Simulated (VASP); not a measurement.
# HC18 in VASP: relaxation of the atoms with PBE+D3(BJ)

Aim: the relaxation of the atoms of HC18 with PBE+D3(BJ).

Everything below comes from runs of VASP 6.6.1. Logs are shortened: lines on timing, memory, paths and dates and some standing lists are left out, and cuts for length are marked.

## 1. The cell of the first run

The cell holds a slab with vacuum, 19 atoms: a = 7.398 Å, b = 7.398 Å, c = 13.000 Å, α = 90.00°, β = 90.00°, γ = 120.00°.

## 2. Relaxation of the atoms, PBE+D3(BJ), collinear spin

File INCAR:

```
PREC = Accurate
ENCUT = 520
EDIFF = 1E-6
ISMEAR = -1
SIGMA = 0.02
LREAL = Auto
LASPH = T
NELM = 150
ALGO = Normal
ISIF = 2
LWAVE = F
LCHARG = F
ISPIN = 2
MAGMOM = 0 0 0 0 0 0 0 0 0 0 0 0 0 0 0 0 0 0 1
LORBIT = 11
GGA = PE
IVDW = 12
IBRION = 2
NSW = 80
EDIFFG = -0.03
```

File KPOINTS:

```
Automatic mesh
0
Gamma
  2 2 1
```

File POSCAR:

```
HC18
1.0
    7.3980000000      0.0000000000      0.0000000000
   -3.6990000000      6.4068560000      0.0000000000
    0.0000000000      0.0000000000     13.0000000000
C H
18 1
Direct
    0.0000000000      0.0000000000      0.0769231000
    0.2222222000      0.1111111000      0.0769231000
    0.0000000000      0.3333333000      0.0769231000
    0.2222222000      0.4444444000      0.0769231000
    0.0000000000      0.6666667000      0.0769231000
    0.2222222000      0.7777778000      0.0769231000
    0.3333333000      0.0000000000      0.0769231000
    0.5555556000      0.1111111000      0.0769231000
    0.3333333000      0.3333333000      0.0769231000
    0.5555556000      0.4444444000      0.0769231000
    0.3333333000      0.6666667000      0.0769231000
    0.5555556000      0.7777778000      0.0769231000
    0.6666667000      0.0000000000      0.0769231000
    0.8888889000      0.1111111000      0.0769231000
    0.6666667000      0.3333333000      0.0769231000
    0.8888889000      0.4444444000      0.0769231000
    0.6666667000      0.6666667000      0.0769231000
    0.8888889000      0.7777778000      0.0769231000
    0.2328064000      0.2779875000      0.1453846000
```

Potentials or basis: VASP PAW PBE potentials, release 64 (C, H).

Started as:

```bash
> cat potpaw_PBE.64/C/POTCAR potpaw_PBE.64/H/POTCAR > POTCAR
> mpirun -np 4 vasp_std > vasp.out
```

OUTCAR:

```text
PREC = Accurate
   ENCUT = 520
   EDIFF = 1E-6
   ISMEAR = -1
   LREAL = Auto
   LASPH = T
   NELM = 150
   ISIF = 2
   ISPIN = 2
   LORBIT = 11
   GGA = PE
   IVDW = 12
   IBRION = 2
   NSW = 80
   EDIFFG = -0.03
 IVDW          = 12

 ion  position               nearest neighbor table
   1  0.000  0.000  0.077-   2 1.42  14 1.42  18 1.42
   2  0.222  0.111  0.077-   1 1.42   7 1.42   9 1.42
   3  0.000  0.333  0.077-   4 1.42  16 1.42  14 1.42
   4  0.222  0.444  0.077-   3 1.42   9 1.42  11 1.42
   5  0.000  0.667  0.077-   6 1.42  18 1.42  16 1.42
   6  0.222  0.778  0.077-   5 1.42  11 1.42   7 1.42
   7  0.333  0.000  0.077-   2 1.42   6 1.42   8 1.42
   8  0.556  0.111  0.077-  13 1.42  15 1.42   7 1.42
   9  0.333  0.333  0.077-  19 1.10   4 1.42   2 1.42  10 1.42
  10  0.556  0.444  0.077-  15 1.42   9 1.42  17 1.42
  11  0.333  0.667  0.077-   6 1.42  12 1.42   4 1.42
  12  0.556  0.778  0.077-  17 1.42  13 1.42  11 1.42
  13  0.667  0.000  0.077-  14 1.42   8 1.42  12 1.42
  14  0.889  0.111  0.077-  13 1.42   1 1.42   3 1.42
  15  0.667  0.333  0.077-  16 1.42  10 1.42   8 1.42
  16  0.889  0.444  0.077-  15 1.42   3 1.42   5 1.42
  17  0.667  0.667  0.077-  18 1.42  12 1.42  10 1.42
  18  0.889  0.778  0.077-  17 1.42   5 1.42   1 1.42
  19  0.233  0.278  0.145-   9 1.10

  LATTYP: Found a hexagonal cell.
 ALAT       =     7.3980000000
 C/A-ratio  =     1.7572316842

  Lattice vectors:

 A1 = (   7.3980000000,   0.0000000000,   0.0000000000)
 A2 = (  -3.6990000000,   6.4068560000,   0.0000000000)
 A3 = (   0.0000000000,   0.0000000000,  13.0000000000)

Analysis of symmetry for initial positions (statically):
=====================================================================
 Subroutine PRICEL returns:
 Original cell was already a primitive cell.

 Routine SETGRP: Setting up the symmetry group for a
 hexagonal supercell.

 Subroutine GETGRP returns: Found  1 space group operations
 (whereof  1 operations were pure point group operations)
 out of a pool of 24 trial point group operations.

The static configuration has the point symmetry C_1 .

Analysis of symmetry for dynamics (positions and initial velocities):
=====================================================================
 Subroutine PRICEL returns:
 Original cell was already a primitive cell.

 Routine SETGRP: Setting up the symmetry group for a
 hexagonal supercell.

 Subroutine GETGRP returns: Found  1 space group operations
 (whereof  1 operations were pure point group operations)
 out of a pool of 24 trial point group operations.

The dynamic configuration has the point symmetry C_1 .

Analysis of structural, dynamic, and magnetic symmetry:
=====================================================================
 Subroutine PRICEL returns:
 Original cell was already a primitive cell.

 Routine SETGRP: Setting up the symmetry group for a
 hexagonal supercell.

 Subroutine GETGRP returns: Found  1 space group operations
 (whereof  1 operations were pure point group operations)
 out of a pool of 24 trial point group operations.

The overall configuration has the point symmetry C_1 .

 Subroutine INISYM returns: Found  1 space group operations
 (whereof  1 operations are pure point group operations),
 and found     1 'primitive' translations

----------------------------------------------------------------------------------------

                                     Primitive cell

  volume of cell :     616.1730

  direct lattice vectors                    reciprocal lattice vectors
     7.398000000  0.000000000  0.000000000     0.135171668  0.078041398  0.000000000
    -3.699000000  6.406856000  0.000000000     0.000000000  0.156082796  0.000000000
     0.000000000  0.000000000 13.000000000     0.000000000  0.000000000  0.076923077

  length of vectors
     7.398000000  7.398000054 13.000000000     0.156082797  0.156082796  0.076923077

  position of ions in fractional coordinates (direct lattice)
     0.000000000  0.000000000  0.076923100
     0.222222200  0.111111100  0.076923100
     1.000000000  0.333333300  0.076923100
     0.222222200  0.444444400  0.076923100
     1.000000000  0.666666700  0.076923100
     0.222222200  0.777777800  0.076923100
[... 11 lines left out ...]
     0.888888900  0.777777800  0.076923100
     0.232806400  0.277987500  0.145384600

  ion indices of the primitive-cell ions
   primitive index   ion index
                 1           1
                 2           2
                 3           3
                 4           4
                 5           5
                 6           6
[... 11 lines left out ...]
                18          18
                19          19

----------------------------------------------------------------------------------------

 KPOINTS: Automatic mesh

Automatic generation of k-mesh.
 Grid dimensions read from file:
 generate k-points for:    2    2    1

 Generating k-lattice:

  Cartesian coordinates                     Fractional coordinates (reciprocal lattice)
     0.067585834  0.039020699  0.000000000     0.500000000 -0.000000000  0.000000000
     0.000000000  0.078041398  0.000000000     0.000000000  0.500000000  0.000000000
     0.000000000  0.000000000  0.076923077     0.000000000  0.000000000  1.000000000

  Length of vectors
     0.078041399  0.078041398  0.076923077

  Shift w.r.t. Gamma in fractional coordinates (k-lattice)
     0.000000000  0.000000000  0.000000000

 Subroutine IBZKPT returns following result:
 ===========================================

 Found      4 irreducible k-points:

 Following reciprocal coordinates:
            Coordinates               Weight
  0.000000  0.000000  0.000000      1.000000
  0.500000  0.000000  0.000000      1.000000
  0.000000  0.500000  0.000000      1.000000
  0.500000  0.500000  0.000000      1.000000
   k-points           NKPTS =      4   k-points in BZ     NKDIM =      4   number of bands    NBANDS=     48
   number of dos      NEDOS =    301   number of ions     NIONS =     19
   total plane-waves  NPLWV = 307328
   dimension x,y,z NGX =    56 NGY =   56 NGZ =   98
   dimension x,y,z NGXF=   112 NGYF=  112 NGZF=  196
   ions per type =              18   1
   NGX,Y,Z   is equivalent  to a cutoff of  12.58, 12.58, 12.53 a.u.
   NGXF,Y,Z  is equivalent  to a cutoff of  25.17, 25.17, 25.06 a.u.
 SYSTEM =  unknown system
   PREC   = accura    normal or accurate (medium, high low for compatibility)
   ISTART =      0    job   : 0-new  1-cont  2-samecut
   ICHARG =      2    charge: 1-file 2-atom 10-const
   ISPIN  =      2    spin polarized calculation?
   LNONCOLLINEAR =      F non collinear calculations
   LSORBIT =      F    spin-orbit coupling
   LASPH  =      T    aspherical Exc in radial PAW
   ENCUT  =  520.0 eV  38.22 Ry    6.18 a.u.  13.76 13.76 24.17*2*pi/ulx,y,z
   NELM   =    150;   NELMIN=  2; NELMDL= -5     # of ELM steps
   EDIFF  = 0.1E-05   stopping-criterion for ELM
   LREAL  =      T    real-space projection
   EDIFFG = -.3E-01   stopping-criterion for IOM
   NSW    =     80    number of steps for IOM
   IBRION =      2    ionic relax: 0-MD 1-quasi-New 2-CG
   NFREE  =      1    steps in history (QN), initial steepest desc. (CG)
   ISIF   =      2    stress and relaxation
   ISYM   =      2    0-nonsym 1-usesym 2-fastsym
   POTIM  = 0.5000    time-step for ionic-motion
   TEBEG  =    0.0;   TEEND  =   0.0 temperature during run
   PSTRESS=    0.0 pullay stress
   NELECT =      73.0000    total number of electrons
   NUPDOWN=      -1.0000    fix difference up-down
   EMIN   =  10.00;   EMAX   =-10.00  energy-range for DOS
   EFERMI =   0.00;   METHOD = LEGACY
   ISMEAR =    -1;   SIGMA  =   0.02  broadening in eV -4-tet -1-fermi 0-gaus
   EFERMI_NEDOS =   21; number of points for ismear=-14 and -15
   IALGO  =     38    algorithm
   IMIX   =      4    mixing-type and parameters
     AMIX     =   0.40;   BMIX     =  1.00
     AMIX_MAG =   1.60;   BMIX_MAG =  1.00
  volume/ion in A,a.u.               =      32.43       218.85
  Fermi-wavevector in a.u.,A,eV,Ry     =   0.804047  1.519429  8.796057  0.646492
  Thomas-Fermi vector in A             =   1.912030
   LORBIT       =     11    0 simple, 1 ext, 2 COOP (PROOUT), +10 PAW based schemes
   GGA     = PE    functional components
   LHFCALC =     F    Hartree Fock is set to
   AEXX    =    0.0000 exact exchange contribution
   IVDW    =    12    specifies the selected vdW correction
   LEPSILON=     F    determine dielectric tensor
   LRPA    =     F    only Hartree local field effects (RPA)
 conjugate gradient relaxation of ions
 spin polarized calculation
  energy-cutoff  :      520.00
  volume of cell :      616.17
 maximum number of plane-waves:     16651
 NGX is ok and might be reduce to    56

--------------------------------------- Ionic step        1  -------------------------------------------

 number of electron      73.0000000 magnetization       0.0000362

 number of electron      73.0000000 magnetization      -0.0000160

 Free energy of the ion-electron system (eV)
  ---------------------------------------------------
  ext. energy  EPLUGINS =         0.00000000
  ---------------------------------------------------
  free energy    TOTEN  =      -166.44344250 eV

  energy without entropy =     -166.44344250  energy(sigma->0) =     -166.44344250

------------------------ aborting loop because EDIFF is reached ----------------------------------------

 Edisp (eV)   -1.62107

 E8    (eV) :    -0.5014

  FORCE on cell =-STRESS in cart. coord.  units (eV):
  Direction    XX          YY          ZZ          XY          YZ          ZX
  --------------------------------------------------------------------------------------
  -------------------------------------------------------------------------------------
  Total       5.18741     6.14630     2.83818    -0.59144     0.07115     0.29005
  in kB      13.48833    15.98165     7.37986    -1.53786     0.18501     0.75420
  external pressure =       12.28 kB  Pullay stress =        0.00 kB
[... 152 lines left out ...]
  FREE ENERGIE OF THE ION-ELECTRON SYSTEM (eV)
  ---------------------------------------------------
  free  energy   TOTEN  =      -168.3455179543 eV

  energy  without entropy=     -168.3455179540  energy(sigma->0) =     -168.34551795

[... ionic steps 4 to 31 ...]

--------------------------------------- Ionic step       32  -------------------------------------------

 number of electron      72.9999999 magnetization      -0.0000037

------------------------ aborting loop because EDIFF is reached ----------------------------------------

 Edisp (eV)   -1.64158

 E8    (eV) :    -0.5081
[... 103 lines left out ...]
  energy  without entropy=     -169.2681182880  energy(sigma->0) =     -169.27428622

--------------------------------------- Ionic step       34  -------------------------------------------

 number of electron      72.9999999 magnetization      -0.0000209

 Free energy of the ion-electron system (eV)
  ---------------------------------------------------
  ext. energy  EPLUGINS =         0.00000000
  ---------------------------------------------------
  free energy    TOTEN  =      -167.63896756 eV

  energy without entropy =     -167.62633310  energy(sigma->0) =     -167.63265033

 E-fermi :  -1.6674     XC(G=0):  -3.3498

 val. band max:       -1.7023168662   @ k =   0.0000   0.0000   0.0000
 cond. band min:      -1.6126607781   @ k =   0.5000   0.5000   0.0000
 fundamental gap:      0.0896560881
 Fermi energy:        -1.6674144688

 spin component 1

 k-point     1 :       0.0000    0.0000    0.0000
  band No.  band energies     occupation
      1     -21.3087      1.00000
      2     -18.9408      1.00000
      3     -18.7410      1.00000
      4     -18.7409      1.00000
      5     -18.6346      1.00000
      6     -18.6229      1.00000
[... 193 lines left out ...]
     47       3.8911      0.00000
     48       3.9646      0.00000
 Fermi energy:        -1.6674144688

 spin component 2

 k-point     1 :       0.0000    0.0000    0.0000
  band No.  band energies     occupation
      1     -21.3087      1.00000
      2     -18.9408      1.00000
      3     -18.7410      1.00000
      4     -18.7409      1.00000
      5     -18.6346      1.00000
      6     -18.6229      1.00000
[... 243 lines left out ...]
  FREE ENERGIE OF THE ION-ELECTRON SYSTEM (eV)
  ---------------------------------------------------
  free  energy   TOTEN  =      -169.2805573545 eV

  energy  without entropy=     -169.2679228945  energy(sigma->0) =     -169.27424012

 reached required accuracy - stopping structural energy minimisation

 total charge

# of ion       s       p       d       tot
------------------------------------------
    1        0.862   1.802   0.000   2.665
    2        0.865   1.772   0.000   2.637
    3        0.862   1.802   0.000   2.665
    4        0.865   1.772   0.000   2.638
    5        0.865   1.793   0.000   2.658
    6        0.862   1.803   0.000   2.665
[... 11 lines left out ...]
   18        0.862   1.803   0.000   2.665
   19        0.586   0.042   0.000   0.628
--------------------------------------------------
tot         16.093  32.302   0.000  48.395

 magnetization (x)

# of ion       s       p       d       tot
------------------------------------------
    1        0.000   0.000   0.000   0.000
    2       -0.000  -0.000   0.000  -0.000
    3        0.000   0.000   0.000   0.000
    4       -0.000  -0.000   0.000  -0.000
    5        0.000   0.000   0.000   0.000
    6       -0.000  -0.000   0.000  -0.000
[... 11 lines left out ...]
   18       -0.000  -0.000   0.000  -0.000
   19       -0.000   0.000   0.000  -0.000
--------------------------------------------------
tot         -0.000  -0.000   0.000  -0.000
```

It took 26 min on 4 MPI ranks of AMD EPYC 9R14 (Zen 4), shared host; peak memory 0.36 GiB.

What came out:

```
Free energy                                           : -169.2806 eV
Energy gained by relaxing                             : 64.0 meV/atom
Ionic steps                                           : 34
Largest force after relaxing                          : 0.024 eV/Å
Net moment                                            : 0.00 μB per cell
Valence electrons inside the program's atomic spheres : C 2.67, 2.64, 2.66, 2.65 (each value once); H 0.63
Dispersion energy per atom                            : -0.086 eV
```

Forces on the atoms (eV/Å):
```
C    0.013 -0.004  0.006
C   -0.008  0.003  0.003
C   -0.004  0.012 -0.004
C    0.000 -0.006 -0.005
C    0.014  0.010 -0.002
C   -0.008 -0.009  0.002
C   -0.001  0.009  0.008
C    0.006  0.005  0.007
C   -0.001 -0.005 -0.009
C   -0.015 -0.002 -0.018
C    0.007  0.001  0.002
C    0.007 -0.002  0.002
C   -0.009 -0.004  0.012
C   -0.002 -0.002 -0.001
C    0.010 -0.002  0.009
C   -0.006 -0.013 -0.014
C   -0.001  0.008  0.008
C   -0.011 -0.006 -0.008
H    0.011  0.006  0.001
```

The path:
| step | energy change (eV) | largest force (eV/Å) | pressure (GPa) |
| --- | --- | --- | --- |
| 1 | 0.0000 | 3.3281 | 1.23 |
| 2 | 0.4096 | 5.4026 | 1.24 |
| 3 | -0.2810 | 1.8377 | 1.09 |
| 4 | -0.4018 | 2.0479 | 1.02 |
| 5 | -0.4503 | 1.5562 | 1.02 |
| 6 | -0.6809 | 1.3525 | 0.96 |
| 7 | -0.7405 | 1.2945 | 0.89 |
| 8 | -0.8886 | 0.9823 | 0.82 |
| 9 | -0.8950 | 1.0613 | 0.81 |
| 10 | -0.9805 | 0.8308 | 0.82 |
| 11 | -0.9901 | 0.7715 | 0.83 |
| 12 | -1.0607 | 0.5993 | 0.83 |
| 13 | -1.0784 | 0.7695 | 0.82 |
| 14 | -1.1160 | 0.4152 | 0.82 |
| 15 | -1.1173 | 0.4660 | 0.82 |
| 16 | -1.1478 | 0.3971 | 0.85 |
| 17 | -1.1540 | 0.4263 | 0.86 |
| 18 | -1.1753 | 0.2572 | 0.85 |
| 19 | -1.1784 | 0.4021 | 0.85 |
| 20 | -1.1883 | 0.3440 | 0.83 |
| 21 | -1.1889 | 0.2777 | 0.83 |
| 22 | -1.1981 | 0.1569 | 0.82 |
| 23 | -1.2017 | 0.2465 | 0.81 |
| 24 | -1.2080 | 0.1959 | 0.81 |
| 25 | -1.2084 | 0.1965 | 0.81 |
| 26 | -1.2125 | 0.1371 | 0.80 |
| 27 | -1.2130 | 0.1948 | 0.80 |
| 28 | -1.2147 | 0.1078 | 0.79 |
| 29 | -1.2147 | 0.0861 | 0.79 |
| 30 | -1.2155 | 0.0766 | 0.78 |
| 31 | -1.2155 | 0.0842 | 0.78 |
| 32 | -1.2159 | 0.0496 | 0.77 |
| 33 | -1.2159 | 0.0492 | 0.77 |
| 34 | -1.2160 | 0.0236 | 0.77 |

Final structure:
```
CELL_PARAMETERS angstrom
7.39800 0.00000 0.00000
-3.69900 6.40686 0.00000
0.00000 0.00000 13.00000
ATOMIC_POSITIONS crystal
C 0.99473 0.99610 0.07335
C 0.21433 0.10288 0.07658
C 0.99475 0.33151 0.07362
C 0.21434 0.44428 0.07694
C 0.99475 0.66378 0.07021
C 0.21627 0.77454 0.07046
C 0.32705 0.99604 0.07315
C 0.55016 0.10839 0.07423
C 0.32806 0.33040 0.09615
C 0.55573 0.44429 0.07725
C 0.32708 0.66383 0.07346
C 0.55021 0.77465 0.07436
C 0.66147 0.99717 0.07388
C 0.88397 0.10842 0.07437
C 0.66246 0.33150 0.07367
C 0.88404 0.44234 0.07088
C 0.66251 0.66384 0.07370
C 0.88405 0.77456 0.07070
H 0.32687 0.32948 0.18305
```

Levels at points of the mesh, in eV from the Fermi level:
Spin up:
| k point | band 33 | band 34 | band 35 | band 36 | band 37 | band 38 | band 39 | band 40 |
| --- | --- | --- | --- | --- | --- | --- | --- | --- |
| (0.00, 0.00, 0.00) | -3.09 | -3.09 | -1.81 | -0.08 | -0.08 | -0.03 | 2.12 | 3.13 |
| (0.50, 0.00, 0.00) | -2.76 | -2.73 | -2.66 | -2.45 | 0.06 | 1.82 | 2.41 | 2.45 |
| (0.00, 0.50, 0.00) | -2.76 | -2.73 | -2.66 | -2.45 | 0.06 | 1.82 | 2.41 | 2.45 |
| (0.50, 0.50, 0.00) | -2.76 | -2.73 | -2.66 | -2.45 | 0.05 | 1.82 | 2.41 | 2.45 |
Spin down:
| k point | band 32 | band 33 | band 34 | band 35 | band 36 | band 37 | band 38 | band 39 | band 40 | band 41 |
| --- | --- | --- | --- | --- | --- | --- | --- | --- | --- | --- |
| (0.00, 0.00, 0.00) | -4.63 | -3.09 | -3.09 | -1.81 | -0.08 | -0.08 | -0.03 | 2.12 | 3.13 | 3.91 |
| (0.50, 0.00, 0.00) | -4.14 | -2.76 | -2.73 | -2.66 | -2.45 | 0.06 | 1.82 | 2.41 | 2.45 | 2.50 |
| (0.00, 0.50, 0.00) | -4.14 | -2.76 | -2.73 | -2.66 | -2.45 | 0.06 | 1.82 | 2.41 | 2.45 | 2.50 |
| (0.50, 0.50, 0.00) | -4.14 | -2.76 | -2.73 | -2.66 | -2.45 | 0.05 | 1.82 | 2.41 | 2.45 | 2.50 |

Caveat: the k points lie up to 0.49 Å⁻¹ apart; there is no dipole correction, which matters where the two faces differ.
